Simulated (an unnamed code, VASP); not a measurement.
Re in VASP and in the unnamed code

```
Re
1.0
     5.52000    0.00000    0.00000
    -4.14000    7.17069    0.00000
     0.00000    0.00000    4.45740
Re
13
Direct
  0.07317 0.02093 0.16079
  0.18505 0.25380 0.52474
  0.95903 0.30615 0.98654
  0.09120 0.51429 0.45503
  0.96498 0.65151 0.97790
  0.17582 0.84548 0.51778
  0.46061 0.00079 0.95507
  0.62958 0.19141 0.46884
  0.50123 0.32672 0.98246
  0.66318 0.54248 0.45597
  0.42644 0.60233 0.87731
  0.81427 0.94292 0.72033
  0.55001 0.80252 0.28965
```

Alike in both runs: functional LDA; k mesh 3 × 2 × 3; occupations fermi-dirac, width 0.1 eV; no spin polarisation.

The unnamed code relaxed the structure, and its values are those at the end. VASP's run is a single point on that final structure, the one shown.

```csv
,VASP,unnamed code
version,VASP 6.6.1,unnamed code
potentials or method,"VASP PAW LDA potentials, release 64 (Re_sv_GW)","scalar-relativistic, plane waves, PAW"
plane-wave cutoff (eV),410,420
valence electrons in the cell,195,195
```

```csv
,VASP,unnamed code,unnamed code less VASP
rms of the force components (eV/Å),0.034,0.031,-0.0028
```

LDA's correlation is that of Perdew and Zunger in VASP and of Perdew and Wang (1992) in the unnamed code.

The k mesh is coarse, so the values compare programs but aren't converged. Neither program's run includes spin-orbit coupling.

Cost of the runs:

|  | VASP | unnamed code |
| --- | --- | --- |
| wall time | not given | 162 s |
| run on | 1 core | 2 threads |
| processor | Intel Xeon Platinum 8375C (Ice Lake) | Intel Xeon Platinum 8259CL (Skylake/Cascade Lake) |
| launch command | `mpirun -np 1 vasp_std > vasp.out` | `dft run input.yaml --threads 2 --pin off --max-ram 5120MiB --backend cpu --events-out ev --progress --plain --runs-dir out` |

Each run was timed once on a shared host, so it is rough. The unnamed code's time covers its whole relaxation, of 19 steps. The unnamed code was a development build. These times show the scale of the cost.
